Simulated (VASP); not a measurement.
# BeSn (Pm-3m) in VASP: single point with PBE

Aim: the single point of BeSn with PBE.

All numbers are computed with VASP 6.6.1; they aren't measurements. Logs are shortened: lines on timing, memory, paths and dates and some standing lists are left out, and cuts for length are marked.

## 1. The cell of the first run

Symmetry: Pm-3m, No. 221, cubic system. The conventional cell has a = 3.246 Å, b = 3.246 Å, c = 3.246 Å, α = 90.00°, β = 90.00°, γ = 90.00°. Within 3.7 Å of Be (site symmetry m-3m) lie 8 Sn at 2.81 Å and 6 Be at 3.25 Å. Sn (site symmetry m-3m) has 8 Be at 2.81 Å and 6 Sn at 3.25 Å within 3.7 Å.

## 2. Single point, PBE

File INCAR:

```
SYSTEM = BeSn
ALGO = Normal ; EDIFF = 1E-6
ENCUT = 600 ; GGA = PE
GGA_COMPAT = .False. ; ISIF = 2
ISMEAR = 0 ; LASPH = .True.
LCHARG = .True. ; LELF = .True.
LREAL = .False. ; LVHAR = .True.
LWAVE = .False. ; NBANDS = 15
NELM = 120 ; PREC = Accurate
SIGMA = 0.1
```

File KPOINTS:

```
k-points
0
Gamma
  6 6 6
  0 0 0
```

File POSCAR:

```
BeSn
1.0
    3.2458370679      0.0000000000      0.0000000000
    0.0000000000      3.2458370679      0.0000000000
    0.0000000000      0.0000000000      3.2458370679
Be Sn
1 1
Direct
    0.0000000000      0.0000000000      0.0000000000
    0.5000000000      0.5000000000      0.5000000000
```

Potentials or basis: VASP PAW PBE potentials, release 64 (Be, Sn_d).

On the command line:

```bash
$ cat potpaw_PBE.64/Be/POTCAR potpaw_PBE.64/Sn_d/POTCAR > POTCAR
$ mpirun -np 1 vasp_std > vasp.out
```

OUTCAR:

```text
SYSTEM = BeSn
   EDIFF = 1E-6
   ENCUT = 600
   GGA = PE
   ISIF = 2
   ISMEAR = 0
   LASPH = .True.
   LREAL = .False.
   NELM = 120
   PREC = Accurate

 ion  position               nearest neighbor table
   1  0.000  0.000  0.000-   2 2.81   2 2.81   2 2.81   2 2.81   2 2.81   2 2.81   2 2.81   2 2.81

   2  0.500  0.500  0.500-   1 2.81   1 2.81   1 2.81   1 2.81   1 2.81   1 2.81   1 2.81   1 2.81

  LATTYP: Found a simple cubic cell.
 ALAT       =     3.2458370679

  Lattice vectors:

 A1 = (   3.2458370679,   0.0000000000,   0.0000000000)
 A2 = (   0.0000000000,   3.2458370679,   0.0000000000)
 A3 = (   0.0000000000,   0.0000000000,   3.2458370679)

Analysis of symmetry for initial positions (statically):
=====================================================================
 Subroutine PRICEL returns:
 Original cell was already a primitive cell.

 Routine SETGRP: Setting up the symmetry group for a
 simple cubic supercell.

 Subroutine GETGRP returns: Found 48 space group operations
 (whereof 48 operations were pure point group operations)
 out of a pool of 48 trial point group operations.

The static configuration has the point symmetry O_h .

Analysis of symmetry for dynamics (positions and initial velocities):
=====================================================================
 Subroutine PRICEL returns:
 Original cell was already a primitive cell.

 Routine SETGRP: Setting up the symmetry group for a
 simple cubic supercell.

 Subroutine GETGRP returns: Found 48 space group operations
 (whereof 48 operations were pure point group operations)
 out of a pool of 48 trial point group operations.

The dynamic configuration has the point symmetry O_h .

 Subroutine INISYM returns: Found 48 space group operations
 (whereof 48 operations are pure point group operations),
 and found     1 'primitive' translations

----------------------------------------------------------------------------------------

                                     Primitive cell

  volume of cell :      34.1964

  direct lattice vectors                    reciprocal lattice vectors
     3.245837068  0.000000000  0.000000000     0.308086937  0.000000000  0.000000000
     0.000000000  3.245837068  0.000000000     0.000000000  0.308086937  0.000000000
     0.000000000  0.000000000  3.245837068     0.000000000  0.000000000  0.308086937

  length of vectors
     3.245837068  3.245837068  3.245837068     0.308086937  0.308086937  0.308086937

  position of ions in fractional coordinates (direct lattice)
     0.000000000  0.000000000  0.000000000
     0.500000000  0.500000000  0.500000000

  ion indices of the primitive-cell ions
   primitive index   ion index
                 1           1
                 2           2

----------------------------------------------------------------------------------------

 KPOINTS: k-points

Automatic generation of k-mesh.
 Grid dimensions read from file:
 generate k-points for:    6    6    6

 Generating k-lattice:

  Cartesian coordinates                     Fractional coordinates (reciprocal lattice)
     0.051347823  0.000000000  0.000000000     0.166666667  0.000000000  0.000000000
     0.000000000  0.051347823  0.000000000     0.000000000  0.166666667  0.000000000
     0.000000000  0.000000000  0.051347823     0.000000000  0.000000000  0.166666667

  Length of vectors
     0.051347823  0.051347823  0.051347823

  Shift w.r.t. Gamma in fractional coordinates (k-lattice)
     0.000000000  0.000000000  0.000000000

 Subroutine IBZKPT returns following result:
 ===========================================

 Found     20 irreducible k-points:

 Following reciprocal coordinates:
            Coordinates               Weight
  0.000000  0.000000  0.000000      1.000000
  0.166667  0.000000  0.000000      6.000000
  0.333333  0.000000  0.000000      6.000000
  0.500000  0.000000  0.000000      3.000000
  0.166667  0.166667  0.000000     12.000000
  0.333333  0.166667  0.000000     24.000000
[... 12 lines left out ...]
  0.500000  0.500000  0.333333      6.000000
  0.500000  0.500000  0.500000      1.000000
   k-points           NKPTS =     20   k-points in BZ     NKDIM =     20   number of bands    NBANDS=     15
   number of dos      NEDOS =    301   number of ions     NIONS =      2
   total plane-waves  NPLWV =  21952
   dimension x,y,z NGX =    28 NGY =   28 NGZ =   28
   dimension x,y,z NGXF=    56 NGYF=   56 NGZF=   56
   ions per type =               1   1
   NGX,Y,Z   is equivalent  to a cutoff of  14.34, 14.34, 14.34 a.u.
   NGXF,Y,Z  is equivalent  to a cutoff of  28.68, 28.68, 28.68 a.u.
 SYSTEM =  BeSn
   PREC   = accura    normal or accurate (medium, high low for compatibility)
   ISTART =      0    job   : 0-new  1-cont  2-samecut
   ICHARG =      2    charge: 1-file 2-atom 10-const
   ISPIN  =      1    spin polarized calculation?
   LNONCOLLINEAR =      F non collinear calculations
   LSORBIT =      F    spin-orbit coupling
   LASPH  =      T    aspherical Exc in radial PAW
   ENCUT  =  600.0 eV  44.10 Ry    6.64 a.u.   6.48  6.48  6.48*2*pi/ulx,y,z
   NELM   =    120;   NELMIN=  2; NELMDL= -5     # of ELM steps
   EDIFF  = 0.1E-05   stopping-criterion for ELM
   LREAL  =      F    real-space projection
   EDIFFG = 0.1E-04   stopping-criterion for IOM
   NSW    =      0    number of steps for IOM
   IBRION =     -1    ionic relax: 0-MD 1-quasi-New 2-CG
   NFREE  =      0    steps in history (QN), initial steepest desc. (CG)
   ISIF   =      2    stress and relaxation
   ISYM   =      2    0-nonsym 1-usesym 2-fastsym
   POTIM  = 0.5000    time-step for ionic-motion
   TEBEG  =    0.0;   TEEND  =   0.0 temperature during run
   PSTRESS=    0.0 pullay stress
   NELECT =      16.0000    total number of electrons
   NUPDOWN=      -1.0000    fix difference up-down
   EMIN   =  10.00;   EMAX   =-10.00  energy-range for DOS
   EFERMI =   0.00;   METHOD = LEGACY
   ISMEAR =     0;   SIGMA  =   0.10  broadening in eV -4-tet -1-fermi 0-gaus
   EFERMI_NEDOS =   21; number of points for ismear=-14 and -15
   IALGO  =     38    algorithm
   IMIX   =      4    mixing-type and parameters
     AMIX     =   0.40;   BMIX     =  1.00
     AMIX_MAG =   1.60;   BMIX_MAG =  1.00
  volume/ion in A,a.u.               =      17.10       115.38
  Fermi-wavevector in a.u.,A,eV,Ry     =   1.270929  2.401708 21.976969  1.615262
  Thomas-Fermi vector in A             =   2.403890
   LORBIT       =      0    0 simple, 1 ext, 2 COOP (PROOUT), +10 PAW based schemes
   GGA     = PE    functional components
   LHFCALC =     F    Hartree Fock is set to
   AEXX    =    0.0000 exact exchange contribution
   IVDW    =     0    specifies the selected vdW correction
   LEPSILON=     F    determine dielectric tensor
   LRPA    =     F    only Hartree local field effects (RPA)
 non-spin polarized calculation
 Gauss-broadening in eV      SIGMA  =   0.10
  energy-cutoff  :      600.00
  volume of cell :       34.20
 maximum number of plane-waves:      1189
 NGX is ok and might be reduce to    28

 number of electron      15.9999992 magnetization

 Free energy of the ion-electron system (eV)
  ---------------------------------------------------
  ext. energy  EPLUGINS =         0.00000000
  ---------------------------------------------------
  free energy    TOTEN  =        -6.19316094 eV

  energy without entropy =       -6.18350294  energy(sigma->0) =       -6.18833194

 E-fermi :   8.4599     XC(G=0): -10.6564

 val. band max:        8.3828037872   @ k =   0.5000   0.3333   0.1667
 cond. band min:       8.4792391054   @ k =   0.3333   0.1667   0.0000
 fundamental gap:      0.0964353183
 Fermi energy:         8.4599230092

 k-point     1 :       0.0000    0.0000    0.0000
  band No.  band energies     occupation
      1     -13.1536      2.00000
      2     -13.1536      2.00000
      3     -12.9255      2.00000
      4     -12.9255      2.00000
      5     -12.9255      2.00000
      6      -3.2522      2.00000
      7       9.4887      0.00000
      8       9.4887      0.00000
      9       9.4887      0.00000
     10      12.8544      0.00000
     11      14.1341      0.00000
     12      14.1341      0.00000
     13      20.3422      0.00000
     14      20.3422      0.00000
     15      20.3422      0.00000

 k-point     2 :       0.1667    0.0000    0.0000
  band No.  band energies     occupation
      1     -13.1504      2.00000
      2     -13.1046      2.00000
      3     -12.9429      2.00000
      4     -12.9429      2.00000
      5     -12.9239      2.00000
      6      -2.8689      2.00000
      7       6.8912      2.00000
      8       9.9324      0.00000
      9       9.9324      0.00000
     10      13.2994      0.00000
     11      14.4511      0.00000
     12      16.7487      0.00000
     13      18.8623      0.00000
     14      18.8623      0.00000
     15      19.5947      0.00000

 k-point     3 :       0.3333    0.0000    0.0000
  band No.  band energies     occupation
      1     -13.1439      2.00000
      2     -13.0064      2.00000
      3     -12.9776      2.00000
      4     -12.9776      2.00000
      5     -12.9208      2.00000
      6      -1.7477      2.00000
      7       3.5798      2.00000
      8      11.2259      0.00000
      9      11.2259      0.00000
     10      13.8788      0.00000
     11      15.4012      0.00000
     12      15.9944      0.00000
     13      15.9944      0.00000
     14      16.9007      0.00000
     15      19.5319      0.00000
[... 271 lines left out ...]
 k-point    19 :       0.5000    0.5000    0.3333
  band No.  band energies     occupation
      1     -13.0810      2.00000
      2     -13.0546      2.00000
      3     -13.0546      2.00000
      4     -12.8811      2.00000
      5     -12.8266      2.00000
      6       4.2462      2.00000
      7       5.5915      2.00000
      8       5.5915      2.00000
      9       7.5741      2.00000
     10       9.6371      0.00000
     11      10.6721      0.00000
     12      10.6721      0.00000
     13      10.9032      0.00000
     14      26.7244      0.00000
     15      27.4516      0.00000

 k-point    20 :       0.5000    0.5000    0.5000
  band No.  band energies     occupation
      1     -13.0776      2.00000
      2     -13.0776      2.00000
      3     -13.0776      2.00000
      4     -12.8256      2.00000
      5     -12.8256      2.00000
      6       5.7430      2.00000
      7       7.2245      2.00000
      8       7.2245      2.00000
      9       7.2245      2.00000
     10       8.3335      1.92611
     11       8.3335      1.92611
     12       8.3335      1.92611
     13       9.6587      0.00000
     14      28.6971      0.00000
     15      28.6971      0.00000

------------------------ aborting loop because EDIFF is reached ----------------------------------------

  FORCE on cell =-STRESS in cart. coord.  units (eV):
  Direction    XX          YY          ZZ          XY          YZ          ZX
  --------------------------------------------------------------------------------------
  -------------------------------------------------------------------------------------
  Total        0.9387578      0.9387578      0.9387578     -0.0000000      0.0000000     -0.0000000
  in kB       43.9829113     43.9829113     43.9829113     -0.0000000      0.0000000     -0.0000000
  external PRESSURE =      43.9829113 kB  Pullay stress =       0.0000000 kB

 VOLUME and BASIS-vectors are now :
 -----------------------------------------------------------------------------
  energy-cutoff  :      600.00
  volume of cell :       34.20
      direct lattice vectors                 reciprocal lattice vectors
     3.245837068  0.000000000  0.000000000     0.308086937  0.000000000  0.000000000
     0.000000000  3.245837068  0.000000000     0.000000000  0.308086937  0.000000000
     0.000000000  0.000000000  3.245837068     0.000000000  0.000000000  0.308086937

 POSITION                                       TOTAL-FORCE (eV/Angst)
 -----------------------------------------------------------------------------------
      0.00000      0.00000      0.00000         0.000000      0.000000      0.000000
      1.62292      1.62292      1.62292         0.000000      0.000000      0.000000
 -----------------------------------------------------------------------------------
    total drift:                                0.000000      0.000000      0.000000

  FREE ENERGIE OF THE ION-ELECTRON SYSTEM (eV)
  ---------------------------------------------------
  free  energy   TOTEN  =        -6.1931609361 eV

  energy  without entropy=       -6.1835029363  energy(sigma->0) =       -6.18833194
```

Run time: 12 s. Hardware: 1 thread of Intel Xeon 8481C, shared host; peak memory 0.16 GiB.

What came out:

```
Free energy            : -6.1932 eV
Pressure               : 4.4 GPa
Band gap on the k mesh : zero (bands 8 and 9 overlap by 6.41 eV)
```

Levels at points of the mesh, in eV from the Fermi level:
```csv
k point,band 6,band 7,band 8,band 9,band 10,band 11
"(0.00, 0.00, 0.00)",-11.71,1.03,1.03,1.03,4.39,5.67
"(0.50, 0.00, 0.00)",-9.01,-6.86,4.58,4.58,5.11,5.11
"(0.50, 0.50, 0.00)",-5.79,-4.62,-4.62,-1.83,5.55,7.77
"(0.50, 0.50, 0.50)",-2.72,-1.24,-1.24,-1.24,-0.13,-0.13
```

Caveat: the cell stands under pressure; spin-orbit coupling is left out, which moves the levels of the heavy elements.

The gap in the log of VASP goes by the Fermi energy; the results here count the filled bands.